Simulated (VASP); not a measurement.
Runs of VASP 6.6.1 on Ga2SbP. It takes space group R3m (No. 160, trigonal). Conventional cell: a = 4.100 Å, b = 4.100 Å, c = 20.136 Å, α = 90.00°, β = 90.00°, γ = 120.00°. Within 3.1 Å of P (site symmetry 3m) lie 4 Ga at 2.36 to 2.47 Å. Within 3.4 Å of Sb (site symmetry 3m) lie 4 Ga at 2.57 to 2.65 Å. Ga (site symmetry 3m) has 3 P at 2.47 Å and 1 Sb at 2.65 Å within 3.3 Å. Ga (site symmetry 3m) has 1 P at 2.36 Å and 3 Sb at 2.57 Å within 3.1 Å. 

| level | potentials or basis | k mesh | smearing | gap on the mesh (eV) | pressure (GPa) | largest force (eV/Å) |
| --- | --- | --- | --- | --- | --- | --- |
| PBE | VASP PAW PBE potentials, release 64 (P, Sb, Ga_d) | 6 × 6 × 6 | fermi-dirac 0.02 eV | none | 2.3 | 0.11 |
| PBE | VASP PAW PBE potentials, release 64 (P, Sb, Ga_d) | 6 × 6 × 6 | fermi-dirac 0.001 eV | none | 2.3 | 0.11 |
| PBEsol | VASP PAW PBE potentials, release 64 (P, Sb, Ga_d) | 6 × 6 × 6 | fermi-dirac 0.02 eV | none | (a) | 0.09 |
| PBE | VASP PAW PBE potentials, release 64 (P, Sb, Ga_d) | 4 × 4 × 4 | fermi-dirac 0.02 eV | none | 2.5 | 0.16 |
| PBE | VASP PAW PBE potentials, release 64 (P, Sb, Ga_d) | 6 × 6 × 6 | gaussian 0.001 eV | none | 2.3 | 0.11 |
| PBE | VASP PAW PBE potentials, release 64 (P, Sb, Ga_d) | 6 × 6 × 6 | fermi-dirac 0.2 eV | none | 2.3 | 0.17 |
| LDA | VASP PAW LDA potentials, release 64 (P, Sb, Ga_d) | 6 × 6 × 6 | fermi-dirac 0.02 eV | none | -2.2 | 0.07 |

Alike in all rows: task single point; no spin polarisation; cell as given; cutoff (eV) 500.

Task: Fill in the values left out.

Result: (a) -0.5.

Caveats: some runs use coarse meshes; semilocal functionals underestimate gaps, and a narrow one can read as zero; spin-orbit coupling is left out, which moves the levels of the heavy elements; the PAW data sets were made with another functional, which shifts forces and pressure a little (at least some runs).

A k mesh can miss the band edges, and the runs leave out spin-orbit coupling on Ga, Sb.

A gap of «none» marks levels without a gap at the run's occupations.

Wall-clock times with 4 atoms in the input: PBE single point (5 runs), 3.5 to 5.8 min each; LDA single point, 4.7 min; PBEsol single point, 5.2 min. They ran on one MPI rank of Intel Xeon (Emerald Rapids) or Intel Xeon 8481C. Launch command: `mpirun -np 1 vasp_std > vasp.out`. Each time covers all that its run computed. The hosts were shared with other jobs.
